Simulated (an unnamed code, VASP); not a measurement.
## NaC12 in VASP and in the unnamed code

INCAR

```
PREC = Accurate ; ENCUT = 520
EDIFF = 1E-6 ; ISMEAR = 0
SIGMA = 0.1 ; LREAL = F
LASPH = T ; NELM = 60
ALGO = Normal ; ISIF = 2
LWAVE = F ; LCHARG = F
GGA = PS ; NBANDS = 40
```

Contents of KPOINTS:

```
Automatic mesh
0
Gamma
  12 12 6
```

File POSCAR:

```
NaC12
1.0
    4.2923713866      0.0000000000      0.0000000000
   -2.1461856933      3.7173026633      0.0000000000
    0.0000000000      0.0000000000      7.8005156372
Na C
1 12
Direct
    0.0000000000      0.0000000000      0.0000000000
    0.3334063880      0.0000000000      0.7116305778
    0.0000000000      0.3334063880      0.7116305778
    0.6665936120      0.6665936120      0.7116305778
    0.6665936120      0.0000000000      0.7116305778
    0.3334063880      0.3334063880      0.7116305778
    0.0000000000      0.6665936120      0.7116305778
    0.6665936120      0.0000000000      0.2883694222
    0.3334063880      0.3334063880      0.2883694222
    0.0000000000      0.6665936120      0.2883694222
    0.3334063880      0.0000000000      0.2883694222
    0.0000000000      0.3334063880      0.2883694222
    0.6665936120      0.6665936120      0.2883694222
```

Input for the unnamed code:

```yaml
crystal:
  lattice:
    - [4.2923713866, 0.0, 0.0]
    - [-2.1461856933, 3.7173026633, 0.0]
    - [0.0, 0.0, 7.8005156372]
  atoms:
    - { symbol: Na, position: [0.0, 0.0, 0.0] }
    - { symbol: C, position: [0.333406388, 0.0, 0.7116305778] }
    - { symbol: C, position: [0.0, 0.333406388, 0.7116305778] }
    - { symbol: C, position: [0.666593612, 0.666593612, 0.7116305778] }
    - { symbol: C, position: [0.666593612, 0.0, 0.7116305778] }
    - { symbol: C, position: [0.333406388, 0.333406388, 0.7116305778] }
    - { symbol: C, position: [0.0, 0.666593612, 0.7116305778] }
    - { symbol: C, position: [0.666593612, 0.0, 0.2883694222] }
    - { symbol: C, position: [0.333406388, 0.333406388, 0.2883694222] }
    - { symbol: C, position: [0.0, 0.666593612, 0.2883694222] }
    - { symbol: C, position: [0.333406388, 0.0, 0.2883694222] }
    - { symbol: C, position: [0.0, 0.333406388, 0.2883694222] }
    - { symbol: C, position: [0.666593612, 0.666593612, 0.2883694222] }
basis:
  ecutwfc: 420
kpoints:
  mp_grid: { grid: [12, 12, 6] }
  band_path:
    path:
      - [[0.0, 0.0, 0.0], [0.5, 0.0, 0.0], [0.33333333, 0.33333333, 0.0], [0.0, 0.0, 0.0], [0.0, 0.0, 0.5], [0.5, 0.0, 0.5], [0.33333333, 0.33333333, 0.5], [0.0, 0.0, 0.5]]
      - [[0.5, 0.0, 0.5], [0.5, 0.0, 0.0]]
      - [[0.33333333, 0.33333333, 0.5], [0.33333333, 0.33333333, 0.0]]
    npoints: 10
hamiltonian:
  xc: pbesol
scf:
  occupations: { method: gaussian, width: 0.1 }
  n_extra_bands: 32
output:
  forces: true
  stress: true
  eigenvalues: true
  populations: true
  dos: { projected: true, de: 0.02, nscf_kmesh: { grid: [15, 15, 8] } }
  bader: false
  write_density: true
  write_potential: true
  elf: true
  volumetric_format: npy
```

Alike in both runs: task single point; functional PBEsol; k mesh 12 × 12 × 6; occupations gaussian, width 0.1 eV; no spin polarisation.

```csv
,VASP,unnamed code
version,VASP 6.6.1,unnamed code
potentials or method,"VASP PAW PBE potentials, release 64 (Na_pv, C)","scalar-relativistic, plane waves, PAW"
plane-wave cutoff (eV),520,420
valence electrons in the cell,55,57
```

```csv
,VASP,unnamed code,unnamed code less VASP
gap on the k mesh at the Fermi level (eV),none,none,-
pressure (GPa),-0.1,-0.7,-0.59
"traceless stress, the component that is largest in VASP (GPa)",0.58,1.16,+0.580
rms of the force components (eV/Å),0.005,0.006,+0.0012
```

VASP's potentials were made for PBE, not for PBEsol. Atom by atom the forces differ by 0.002 eV/Å (rms over components). A gap of «none» marks a metal or a gap that the smearing closes. VASP's potentials hold 55 valence electrons a cell and the unnamed code's 57, so a difference there can come from the potentials and not from the codes.

Cost of the runs:

- unnamed code: 201 s of wall time on 1 thread of an Arm Neoverse N1, started by `dft run input.yaml --threads 1 --pin off --max-ram 2560MiB --backend cpu --events-out ev --progress --plain --runs-dir out`.

Each run was timed once on a shared host, so it is rough. A run may also have computed things that aren't shown. The unnamed code was a development build.
